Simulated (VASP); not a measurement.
Here is a VASP 6.6.1 calculation.

Contents of POSCAR:

```
CrTeS
1.0
    3.3224311609      0.0000000000      0.0000000000
   -1.6612155804      2.8773097877      0.0000000000
    0.0000000000      0.0000000000     30.0820667296
Cr S Te
1 1 1
Direct
    0.0000000000      0.0000000000      0.3062763531
    0.3333333333      0.6666666667      0.3468051693
    0.6666666667      0.3333333333      0.2444631923
```

INCAR.step1

```
SYSTEM = CrTeS
PREC     = Accurate       ! precision mode
ENCUT    = 440            ! plane-wave cutoff, eV
ISMEAR   = -1             ! smearing method
SIGMA    = 0.2            ! smearing width, eV
LREAL    = .False.        ! projectors in reciprocal space
LASPH    = .True.         ! aspherical terms in the spheres
NELM     = 120            ! most SCF steps
LDIPOL   = .True.       
IDIPOL   = 3            
DIPOL    = 0.5 0.5 0.299
NBANDS   = 19             ! bands
GGA      = PE             ! functional
ALGO     = Normal         ! electronic algorithm
EDIFF    = 1E-5           ! SCF threshold, eV
LWAVE    = .True.         ! write WAVECAR
LCHARG   = .False.        ! write CHGCAR
GGA_COMPAT= .False.      
NELMDL   = -8
```

File INCAR.step2:

```
SYSTEM = CrTeS
PREC     = Accurate       ! precision mode
ENCUT    = 440            ! plane-wave cutoff, eV
EDIFF    = 1E-6           ! SCF threshold, eV
ISMEAR   = -1             ! smearing method
SIGMA    = 0.2            ! smearing width, eV
LREAL    = .False.        ! projectors in reciprocal space
LASPH    = .True.         ! aspherical terms in the spheres
NELM     = 120            ! most SCF steps
ALGO     = Normal         ! electronic algorithm
ISIF     = 2              ! what is computed and relaxed
LWAVE    = .False.        ! write WAVECAR
LCHARG   = .False.        ! write CHGCAR
LDIPOL   = .True.       
IDIPOL   = 3            
DIPOL    = 0.5 0.5 0.299
METAGGA  = R2SCAN         ! meta-GGA
LMIXTAU  = .True.       
NBANDS   = 19             ! bands
ISTART   = 1            
GGA_COMPAT= .False.
```

File KPOINTS:

```
regular mesh
0
Gamma
  6 6 1
  0 0 0
```

Potentials or basis: VASP PAW PBE potentials, release 64 (Cr_pv, S, Te).

Run with:

```console
$ cat potpaw_PBE.64/Cr_pv/POTCAR potpaw_PBE.64/S/POTCAR potpaw_PBE.64/Te/POTCAR > POTCAR
$ cp INCAR.step1 INCAR
$ mpirun -np 1 vasp_std > vasp.out
$ cp INCAR.step2 INCAR
$ mpirun -np 1 vasp_std > vasp.out
```

(1) Estimate the band gap on the k mesh.

(2) Estimate the largest force.

Results:

(1) zero (bands 12 and 13 overlap by 0.23 eV).

(2) 0.138 eV/Å.

Caveat: the k points lie up to 0.36 Å⁻¹ apart; the PAW data sets were made with another functional, which shifts forces and pressure a little; spin-orbit coupling is left out, which moves the levels of the heavy elements; the run has no spin polarisation.

The r2SCAN single point behind this (3 atoms in its input) needed 6.1 min (wall time) on one MPI rank of Intel Xeon 8259CL. The host was shared with other jobs.
